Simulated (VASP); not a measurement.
The system is Be.

```
CELL_PARAMETERS angstrom
0.00000 1.57895 1.57895
1.57895 0.00000 1.57895
1.57895 1.57895 0.00000
ATOMIC_POSITIONS crystal
Be 0.00000 0.00000 0.00000
```

Base run:

| Property | Result |
| --- | --- |
| Program | VASP 6.6.1 |
| Functional | r2SCAN |
| Potentials or basis | VASP PAW PBE potentials, release 64 (Be) |
| Cutoff | 520 eV |
| k mesh | 20 × 20 × 20 |
| Occupations | fermi-dirac, width 0.08 eV |
| Spin | no spin polarisation |

Its results: band gap on the k mesh zero (band 1 reaches 8.75 eV, above the bottom of band 2 at 7.60 eV); pressure 0.3 GPa.

Q: After a change of settings the same cell gave: band gap on the k mesh zero (band 1 reaches 8.49 eV, above the bottom of band 2 at 7.49 eV); pressure -0.8 GPa. Which change was it?
A. functional from r2SCAN to PBEsol; further incar settings from ALGO = Normal; EDIFF = 1e-08; NBANDS = 7 to ALGO = Normal; EDIFF = 1e-07; NBANDS = 7
B. functional from r2SCAN to PBE; further incar settings from ALGO = Normal; EDIFF = 1e-08; NBANDS = 7 to ALGO = Normal; EDIFF = 1e-06; NBANDS = 7
C. functional from r2SCAN to LDA; potentials or basis from VASP PAW PBE potentials, release 64 (Be) to VASP PAW LDA potentials, release 64 (Be)

A: A.

Caveats: the PAW data sets were made with another functional, which shifts forces and pressure a little.

Time and hardware: 4 timed runs behind this took 8.8 to 58 s of wall time each, on one MPI rank of Intel Xeon 6975P-C. Among them: PBE single point, 8.8 s; PBEsol single point, 15 s. Launch command: `mpirun -np 1 vasp_std > vasp.out`. This isn't a like-for-like benchmark. The hosts were shared with other jobs, which can slow a run.
